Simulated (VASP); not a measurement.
Here is a VASP 6.6.1 calculation.

The input INCAR:

```
  PREC = Accurate
  ENCUT = 400
  EDIFF = 1E-6
  ISMEAR = 0
  SIGMA = 0.1
  LREAL = False
  LASPH = True
  NELM = 120
  ALGO = Normal
  ISIF = 2
  LWAVE = False
  LCHARG = False
  GGA = PE
  IVDW = 12
  NBANDS = 44
  GGA_COMPAT = False
  NELMDL = -8
```

The input KPOINTS:

```
regular mesh
0
Gamma
  3 3 1
```

POSCAR

```
Al16SiH4
1.0
    5.7275650000      0.0000000000      0.0000000000
    2.8637820000      4.9602170000      0.0000000000
    0.0000000000      0.0000000000     20.0148060000
Al Si H
16 1 4
Direct
    0.0000000000      0.0000000000      0.0499630124
    0.4999999127      0.0000000000      0.0499630124
    0.0000000504      0.4999998992      0.0499630124
    0.5000001377      0.4999998992      0.0499630124
    0.1664237705      0.1668203226      0.1650996267
    0.6662553456      0.1672247404      0.1663119293
    0.1671579013      0.6664240698      0.1663249197
    0.6664183457      0.6668446159      0.1663553971
   -0.1651775543      0.3328368497      0.2819334347
    0.3331449551      0.3333331989      0.2819260402
   -0.1668431786      0.8336675593      0.2825343398
    0.3329136757      0.8344745804      0.2819894432
   -0.0033530596     -0.0000629005      0.3989666950
    0.5022875674     -0.0024504976      0.3989482086
   -0.0006793638      0.5031793972      0.3988918504
    0.4991346207      0.5001075558      0.4041344693
    0.4972208831      0.5015685806      0.5290156197
    0.8309641508      0.8326006705      0.4498541230
    0.5726648941      0.2296147527      0.5571911114
    0.6932638705      0.5781924460      0.5568772438
    0.2241735492      0.6987684208      0.5565159113
```

Potentials or basis: VASP PAW PBE potentials, release 64 (Al, Si, H).

Command:

```bash
$ cat potpaw_PBE.64/Al/POTCAR potpaw_PBE.64/Si/POTCAR potpaw_PBE.64/H/POTCAR > POTCAR
$ mpirun -np 1 vasp_std > vasp.out
```

Q: Predict the band gap on the k mesh.

A: Zero (bands 28 and 29 overlap by 0.67 eV).

Q: What does it give for the largest force?

A: 0.081 eV/Å.

Q: What does it give for the dispersion energy per atom?

A: -0.215 eV.

Forces on the atoms (eV/Å):
```
Al   0.066  0.047  0.001
Al  -0.073  0.034  0.005
Al   0.009 -0.080  0.005
Al  -0.002  0.000 -0.008
Al   0.001 -0.001 -0.001
Al   0.000 -0.001  0.001
Al  -0.002  0.001  0.000
Al   0.001  0.000  0.000
Al   0.000 -0.001  0.000
Al  -0.004 -0.002  0.000
Al   0.001 -0.001  0.002
Al  -0.001  0.004 -0.002
Al  -0.001  0.002 -0.002
Al  -0.001 -0.001 -0.003
Al  -0.002 -0.001 -0.002
Al   0.002 -0.003  0.007
Si  -0.001  0.002  0.014
H    0.002  0.001  0.000
H    0.000  0.006 -0.009
H   -0.002 -0.004 -0.003
H    0.006 -0.003 -0.005
```

Caveat: the k points lie up to 0.42 Å⁻¹ apart, too coarse for converged energies and pressures of a metal; there is no dipole correction, which matters where the two faces differ.

Run time: the PBE+D3(BJ) single point behind this (21 atoms in its input) took 4.5 min on one MPI rank of Intel Xeon 8481C. The host was shared with other jobs.
